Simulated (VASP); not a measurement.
## Mg5Te3: relaxation of cell and atoms with PBE

Crystal: Mg5Te3.

```
CELL_PARAMETERS angstrom
5.65252 0.00000 0.00000
0.00000 5.65252 0.00000
0.00000 0.00000 5.65252
ATOMIC_POSITIONS crystal
Mg 0.50000 0.00000 0.00000
Mg 0.00000 0.50000 0.00000
Mg 0.00000 0.00000 0.50000
Mg 0.50000 0.50000 0.50000
Mg 0.00000 0.00000 0.00000
Te 0.00000 0.50000 0.50000
Te 0.50000 0.00000 0.50000
Te 0.50000 0.50000 0.00000
```

The cell was generated, and may not be a known phase.

```yaml
Program: VASP 6.6.1
Task: relaxation of cell and atoms
Functional: PBE
Potentials_or_basis: VASP PAW PBE potentials, release 64 (Mg, Te)
Cutoff: 600 eV
k_mesh: 3 × 3 × 3
Occupations: gaussian, width 0.2 eV
Spin: no spin polarisation
Dipole_correction: no
Further_INCAR_settings: ALGO = Normal; EDIFF = 1e-07; IBRION = 2; EDIFFG = -0.08; NSW = 36; ISIF = 3
```

```
Relaxed volume                        : 27.64 Å³/atom
Relaxed cell                          : a = 6.047 Å, b = 6.047 Å, c = 6.047 Å, α = 90.00°, β = 90.00°, γ = 90.00°
Space group after relaxing (to 0.1 Å) : Pm-3m (No. 221)
Energy gained by relaxing             : 131.5 meV/atom
Ionic steps                           : 2
Pressure after relaxing               : -0.3 GPa
Band gap on the k mesh                : zero (bands 14 and 15 overlap by 0.51 eV)
```

The path:
```tsv
step	energy change (eV)	largest force (eV/Å)	pressure (GPa)	volume (Å³)
1	0.0000	0.0000	10.26	180.60
2	-1.0516	0.0000	-0.27	221.10
```

Final structure:
```
Mg Te
1.0
     6.04686    0.00000    0.00000
     0.00000    6.04686    0.00000
     0.00000    0.00000    6.04686
Mg Te
5 3
Direct
  0.50000 0.00000 0.00000
  0.00000 0.50000 0.00000
  0.00000 0.00000 0.50000
  0.50000 0.50000 0.50000
  0.00000 0.00000 0.00000
  0.00000 0.50000 0.50000
  0.50000 0.00000 0.50000
  0.50000 0.50000 0.00000
```

Levels at points of the mesh, in eV from the Fermi level:
| k point | band 12 | band 13 | band 14 | band 15 | band 16 | band 17 |
| --- | --- | --- | --- | --- | --- | --- |
| (0.00, 0.00, 0.00) | -1.85 | -1.85 | -0.47 | -0.47 | -0.12 | 1.55 |

Run time: 56 s on 1 thread of Intel Xeon 8481C (shared host), peak memory 0.33 GiB.

Caveat: the k points lie up to 0.35 Å⁻¹ apart in the final cell, too coarse for converged energies and pressures of a metal; the volume moved by over 15 % at a fixed basis, so the end points are rough; semilocal functionals underestimate gaps, and a narrow one can read as zero; spin-orbit coupling is left out, which moves the levels of the heavy elements.
